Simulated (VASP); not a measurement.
# CaBr (P6_3mc) in VASP: relaxation of cell and atoms with PBE

Aim: the relaxation of cell and atoms of CaBr with PBE.

Program: VASP 6.6.1. These are calculated values, not measurements. Logs are shortened: lines on timing, memory, paths and dates and some standing lists are left out, and cuts for length are marked.

## 1. The cell of the first run

It takes space group P6_3mc (No. 186, hexagonal). The conventional cell has a = 4.084 Å, b = 4.084 Å, c = 9.672 Å, α = 90.00°, β = 90.00°, γ = 120.00°. Br (site symmetry 3m) has 4 Ca at 2.96 to 3.01 Å within 3.9 Å. Ca (site symmetry 3m) has 4 Br at 2.96 to 3.01 Å within 3.9 Å.

## 2. Relaxation of cell and atoms, PBE, target pressure 30 GPa, at which the enthalpy is minimised

The input, INCAR:

```
SYSTEM = CaBr
PREC = Accurate ; ENCUT = 600
EDIFF = 1E-6 ; ISMEAR = -1
SIGMA = 0.05 ; LREAL = .False.
LASPH = .True. ; NELM = 100
ALGO = Fast ; ISIF = 3
LWAVE = .False. ; LCHARG = .False.
GGA = PE ; IBRION = 2
NSW = 60 ; EDIFFG = -0.01
PSTRESS = 300.0
```

The input, KPOINTS:

```
regular mesh
0
Gamma
  8 8 3
  0 0 0
```

The input, POSCAR:

```
CaBr
1.0
    4.0841480343      0.0000000000      0.0000000000
   -2.0420740171      3.5369759505      0.0000000000
    0.0000000000      0.0000000000      9.6721260000
Br Ca
2 2
Direct
    0.6666666667      0.3333333333      0.5344880000
    0.3333333333      0.6666666667      0.0344880000
    0.6666666667      0.3333333333      0.8405120000
    0.3333333333      0.6666666667      0.3405120000
```

Potentials or basis: VASP PAW PBE potentials, release 64 (Br, Ca_sv).

Run with:

```
$ cat potpaw_PBE.64/Br/POTCAR potpaw_PBE.64/Ca_sv/POTCAR > POTCAR
$ mpirun -np 1 vasp_std > vasp.out
```

OUTCAR:

```text
SYSTEM = CaBr
   PREC = Accurate
   ENCUT = 600
   EDIFF = 1E-6
   ISMEAR = -1
   LREAL = .False.
   LASPH = .True.
   NELM = 100
   ISIF = 3
   GGA = PE
   IBRION = 2
   NSW = 60
   EDIFFG = -0.01
   PSTRESS = 300.0

 ion  position               nearest neighbor table
   1  0.667  0.333  0.534-   3 2.96
   2  0.333  0.667  0.034-   4 2.96
   3  0.667  0.333  0.841-   1 2.96
   4  0.333  0.667  0.341-   2 2.96

  LATTYP: Found a hexagonal cell.
 ALAT       =     4.0841480343
 C/A-ratio  =     2.3682114161

  Lattice vectors:

 A1 = (   4.0841480343,   0.0000000000,   0.0000000000)
 A2 = (  -2.0420740171,   3.5369759505,   0.0000000000)
 A3 = (   0.0000000000,   0.0000000000,   9.6721260000)

Analysis of symmetry for initial positions (statically):
=====================================================================
 Subroutine PRICEL returns:
 Original cell was already a primitive cell.

 Routine SETGRP: Setting up the symmetry group for a
 hexagonal supercell.

 Subroutine GETGRP returns: Found 12 space group operations
 (whereof  6 operations were pure point group operations)
 out of a pool of 24 trial point group operations.

The static configuration has the point symmetry C_3v.
 The point group associated with its full space group is C_6v.

Analysis of symmetry for dynamics (positions and initial velocities):
=====================================================================
 Subroutine PRICEL returns:
 Original cell was already a primitive cell.

 Routine SETGRP: Setting up the symmetry group for a
 hexagonal supercell.

 Subroutine GETGRP returns: Found 12 space group operations
 (whereof  6 operations were pure point group operations)
 out of a pool of 24 trial point group operations.

The dynamic configuration has the point symmetry C_3v.
 The point group associated with its full space group is C_6v.

 Subroutine INISYM returns: Found 12 space group operations
 (whereof  6 operations are pure point group operations),
 and found     1 'primitive' translations

----------------------------------------------------------------------------------------

                                     Primitive cell

  volume of cell :     139.7190

  direct lattice vectors                    reciprocal lattice vectors
     4.084148034  0.000000000  0.000000000     0.244849107  0.141363698  0.000000000
    -2.042074017  3.536975951  0.000000000     0.000000000  0.282727396  0.000000000
     0.000000000  0.000000000  9.672126000     0.000000000  0.000000000  0.103389886

  length of vectors
     4.084148034  4.084148034  9.672126000     0.282727396  0.282727396  0.103389886

  position of ions in fractional coordinates (direct lattice)
     0.666666667  0.333333333  0.534488000
     0.333333333  0.666666667  0.034488000
     0.666666667  0.333333333  0.840512000
     0.333333333  0.666666667  0.340512000

  ion indices of the primitive-cell ions
   primitive index   ion index
                 1           1
                 2           2
                 3           3
                 4           4

----------------------------------------------------------------------------------------

 KPOINTS: regular mesh

Automatic generation of k-mesh.
 Grid dimensions read from file:
 generate k-points for:    8    8    3

 Generating k-lattice:

  Cartesian coordinates                     Fractional coordinates (reciprocal lattice)
     0.030606138  0.017670462  0.000000000     0.125000000  0.000000000  0.000000000
     0.000000000  0.035340924  0.000000000     0.000000000  0.125000000  0.000000000
     0.000000000  0.000000000  0.034463295     0.000000000  0.000000000  0.333333333

  Length of vectors
     0.035340924  0.035340924  0.034463295

  Shift w.r.t. Gamma in fractional coordinates (k-lattice)
     0.000000000  0.000000000  0.000000000

 Subroutine IBZKPT returns following result:
 ===========================================

 Found     20 irreducible k-points:

 Following reciprocal coordinates:
            Coordinates               Weight
  0.000000  0.000000  0.000000      1.000000
  0.125000  0.000000  0.000000      6.000000
  0.250000  0.000000  0.000000      6.000000
  0.375000  0.000000  0.000000      6.000000
  0.500000  0.000000  0.000000      3.000000
  0.125000  0.125000  0.000000      6.000000
[... 12 lines left out ...]
  0.250000  0.250000  0.333333     12.000000
  0.375000  0.250000  0.333333     12.000000
   k-points           NKPTS =     20   k-points in BZ     NKDIM =     20   number of bands    NBANDS=     21
   number of dos      NEDOS =    301   number of ions     NIONS =      4
   total plane-waves  NPLWV = 103680
   dimension x,y,z NGX =    36 NGY =   36 NGZ =   80
   dimension x,y,z NGXF=    72 NGYF=   72 NGZF=  160
   ions per type =               2   2
   NGX,Y,Z   is equivalent  to a cutoff of  14.65, 14.65, 13.75 a.u.
   NGXF,Y,Z  is equivalent  to a cutoff of  29.31, 29.31, 27.50 a.u.
 SYSTEM =  CaBr
   PREC   = accura    normal or accurate (medium, high low for compatibility)
   ISTART =      0    job   : 0-new  1-cont  2-samecut
   ICHARG =      2    charge: 1-file 2-atom 10-const
   ISPIN  =      1    spin polarized calculation?
   LNONCOLLINEAR =      F non collinear calculations
   LSORBIT =      F    spin-orbit coupling
   LASPH  =      T    aspherical Exc in radial PAW
   ENCUT  =  600.0 eV  44.10 Ry    6.64 a.u.   8.16  8.16 19.32*2*pi/ulx,y,z
   NELM   =    100;   NELMIN=  2; NELMDL= -5     # of ELM steps
   EDIFF  = 0.1E-05   stopping-criterion for ELM
   LREAL  =      F    real-space projection
   EDIFFG = -.1E-01   stopping-criterion for IOM
   NSW    =     60    number of steps for IOM
   IBRION =      2    ionic relax: 0-MD 1-quasi-New 2-CG
   NFREE  =      1    steps in history (QN), initial steepest desc. (CG)
   ISIF   =      3    stress and relaxation
   ISYM   =      2    0-nonsym 1-usesym 2-fastsym
   POTIM  = 0.5000    time-step for ionic-motion
   TEBEG  =    0.0;   TEEND  =   0.0 temperature during run
   PSTRESS=  300.0 pullay stress
   NELECT =      34.0000    total number of electrons
   NUPDOWN=      -1.0000    fix difference up-down
   EMIN   =  10.00;   EMAX   =-10.00  energy-range for DOS
   EFERMI =   0.00;   METHOD = LEGACY
   ISMEAR =    -1;   SIGMA  =   0.05  broadening in eV -4-tet -1-fermi 0-gaus
   EFERMI_NEDOS =   21; number of points for ismear=-14 and -15
   IALGO  =     68    algorithm
   IMIX   =      4    mixing-type and parameters
     AMIX     =   0.40;   BMIX     =  1.00
     AMIX_MAG =   1.60;   BMIX_MAG =  1.00
  volume/ion in A,a.u.               =      34.93       235.72
  Fermi-wavevector in a.u.,A,eV,Ry     =   1.022075  1.931441 14.213144  1.044637
  Thomas-Fermi vector in A             =   2.155734
   LORBIT       =      0    0 simple, 1 ext, 2 COOP (PROOUT), +10 PAW based schemes
   GGA     = PE    functional components
   LHFCALC =     F    Hartree Fock is set to
   AEXX    =    0.0000 exact exchange contribution
   IVDW    =     0    specifies the selected vdW correction
   LEPSILON=     F    determine dielectric tensor
   LRPA    =     F    only Hartree local field effects (RPA)
 conjugate gradient relaxation of ions
 non-spin polarized calculation
 RMM-DIIS sequential band-by-band and
  energy-cutoff  :      600.00
  volume of cell :      139.72
 maximum number of plane-waves:      4676
 NGX is ok and might be reduce to    36

--------------------------------------- Ionic step        1  -------------------------------------------

 number of electron      33.9999996 magnetization

 Free energy of the ion-electron system (eV)
  ---------------------------------------------------
  ext. energy  EPLUGINS =         0.00000000
  ---------------------------------------------------
  free energy    TOTEN  =       -12.01703690 eV

  energy without entropy =      -11.97508275  energy(sigma->0) =      -11.99605982

 E-fermi :   3.1532     XC(G=0):  -7.9679

 val. band max:        3.1073649865   @ k =   0.2500   0.1250   0.3333
 cond. band min:       3.1593718326   @ k =   0.2500   0.1250   0.0000
 fundamental gap:      0.0520068462
 Fermi energy:         3.1531718993

 k-point     1 :       0.0000    0.0000    0.0000
  band No.  band energies     occupation
      1     -39.3744      2.00000
      2     -39.3742      2.00000
      3     -20.3896      2.00000
      4     -20.3616      2.00000
      5     -20.3616      2.00000
      6     -20.3616      2.00000
[... 506 lines left out ...]
  enthalpy is  TOTEN    =        14.1446774782 eV   P V=       26.1617143739

--------------------------------------- Ionic step        2  -------------------------------------------

 number of electron      34.0000000 magnetization

 E-fermi :  12.7128     XC(G=0): -13.0745

 val. band max:       12.7090249994   @ k =   0.2500   0.1250   0.3333
 cond. band min:      12.7392509007   @ k =   0.1250   0.0000   0.3333
 fundamental gap:      0.0302259013
 Fermi energy:        12.7127962900

 k-point     1 :       0.0000    0.0000    0.0000
  band No.  band energies     occupation
      1     -28.2084      2.00000
      2     -28.0452      2.00000
      3     -13.4727      2.00000
      4     -10.7500      2.00000
      5      -7.9982      2.00000
      6      -7.9982      2.00000
[... 540 lines left out ...]
  FREE ENERGIE OF THE ION-ELECTRON SYSTEM (eV)
  ---------------------------------------------------
  free  energy   TOTEN  =        -9.6943448897 eV

  energy  without entropy=       -9.6427523739  energy(sigma->0) =       -9.66854863

  enthalpy is  TOTEN    =         7.7631635252 eV   P V=       17.4575084149

 E-fermi :   6.4351     XC(G=0):  -9.9576

 val. band max:        6.4203509423   @ k =   0.5000   0.0000   0.0000
 cond. band min:       6.4420217164   @ k =   0.1250   0.1250   0.0000
 fundamental gap:      0.0216707740
 Fermi energy:         6.4351197724

 k-point     1 :       0.0000    0.0000    0.0000
  band No.  band energies     occupation
      1     -34.6712      2.00000
      2     -34.6648      2.00000
      3     -16.4534      2.00000
      4     -16.0071      2.00000
      5     -15.6417      2.00000
      6     -15.6417      2.00000
[... 454 lines left out ...]
      5     -15.9438      2.00000
      6     -15.9259      2.00000
[... 13 lines left out ...]
     20       7.7970      0.00000
     21       9.3431      0.00000

[... ionic steps 4 to 13 ...]

--------------------------------------- Ionic step       14  -------------------------------------------

 number of electron      33.9999999 magnetization

------------------------ aborting loop because EDIFF is reached ----------------------------------------

  FORCE on cell =-STRESS in cart. coord.  units (eV):
  Direction    XX          YY          ZZ          XY          YZ          ZX
  --------------------------------------------------------------------------------------
  -------------------------------------------------------------------------------------
  Total       15.3115135     15.3115135     15.2034979      0.0000000      0.0000000     -0.0000000
  in kB      299.8336937    299.8336937    297.7185069      0.0000000      0.0000000     -0.0000000
  external PRESSURE =      -0.8713686 kB  Pullay stress =     300.0000000 kB
[... 65 lines left out ...]
  enthalpy is  TOTEN    =         6.8076632457 eV   P V=       15.3027368590

--------------------------------------- Ionic step       16  -------------------------------------------

 number of electron      33.9999999 magnetization

 Free energy of the ion-electron system (eV)
  ---------------------------------------------------
  ext. energy  EPLUGINS =         0.00000000
  ---------------------------------------------------
  free energy    TOTEN  =        -8.50162384 eV

  energy without entropy =       -8.45979021  energy(sigma->0) =       -8.48070703

 E-fermi :   6.5353     XC(G=0): -10.2637

 val. band max:        6.5315807313   @ k =   0.2500   0.1250   0.0000
 cond. band min:       6.5432493406   @ k =   0.3750   0.0000   0.0000
 fundamental gap:      0.0116686092
 Fermi energy:         6.5352661190

 k-point     1 :       0.0000    0.0000    0.0000
  band No.  band energies     occupation
      1     -34.5025      2.00000
      2     -34.4996      2.00000
      3     -16.0709      2.00000
      4     -15.7526      2.00000
      5     -15.2978      2.00000
      6     -15.2978      2.00000
[... 500 lines left out ...]
  FREE ENERGIE OF THE ION-ELECTRON SYSTEM (eV)
  ---------------------------------------------------
  free  energy   TOTEN  =        -8.5016238439 eV

  energy  without entropy=       -8.4597902111  energy(sigma->0) =       -8.48070703

  enthalpy is  TOTEN    =         6.8076347590 eV   P V=       15.3092586029

 reached required accuracy - stopping structural energy minimisation
```

Run time: 14 min. Hardware: 1 thread of Oxide Virtual Turin-like, shared host; peak memory 0.35 GiB.

Results:

```
Free energy                                                : -8.5016 eV
Relaxed volume                                             : 20.44 Å³/atom
Relaxed cell                                               : a = 3.241 Å, b = 3.241 Å, c = 8.988 Å, α = 90.00°, β = 90.00°, γ = 120.00°
Space group after relaxing (to 0.1 Å)                      : P6_3mc (No. 186)
Energy change on relaxing (the run minimises the enthalpy) : +878.9 meV/atom
Ionic steps                                                : 16
Pressure after relaxing                                    : 30.0 GPa
Band gap on the k mesh                                     : zero (bands 17 and 18 overlap by 1.37 eV)
```

Forces in eV/Å, atoms in the order of the input:
```
Br   0.000  0.000 -0.003
Br   0.000  0.000 -0.003
Ca   0.000  0.000  0.003
Ca   0.000  0.000  0.003
```

Step by step:
| step | energy change (eV) | largest force (eV/Å) | pressure (GPa) | volume (Å³) |
| --- | --- | --- | --- | --- |
| 1 | 0.0000 | 0.1307 | 0.61 | 139.72 |
| 2 | 27.9191 | 6.4548 | 247.16 | 46.08 |
| 3 | 2.3227 | 1.0984 | 21.71 | 93.23 |
| 4 | 2.9509 | 1.2538 | 26.42 | 89.01 |
| 5 | 3.4611 | 1.3763 | 30.19 | 86.11 |
| 6 | 3.3085 | 0.3246 | 29.91 | 83.81 |
| 7 | 3.4584 | 0.4187 | 30.12 | 82.24 |
| 8 | 3.5188 | 0.5661 | 30.24 | 81.90 |
| 9 | 3.5266 | 0.1944 | 29.04 | 81.88 |
| 10 | 3.4915 | 0.1550 | 29.53 | 81.90 |
| 11 | 3.4915 | 0.1625 | 29.55 | 81.90 |
| 12 | 3.6068 | 0.0165 | 30.71 | 81.28 |
| 13 | 3.5694 | 0.0416 | 30.35 | 81.47 |
| 14 | 3.5048 | 0.0283 | 29.91 | 81.82 |
| 15 | 3.5220 | 0.0092 | 30.02 | 81.73 |
| 16 | 3.5154 | 0.0028 | 29.99 | 81.76 |

Final structure:
```
CELL_PARAMETERS angstrom
3.24103 0.00000 0.00000
-1.62052 2.80681 0.00000
0.00000 0.00000 8.98766
ATOMIC_POSITIONS crystal
Br 0.66667 0.33333 0.54528
Br 0.33333 0.66667 0.04528
Ca 0.66667 0.33333 0.82972
Ca 0.33333 0.66667 0.32972
```

Caveat: the cell is relaxed towards a set pressure, so the run minimises the enthalpy, not the energy; the volume moved by over 15 % at a fixed basis, so the end points are rough.
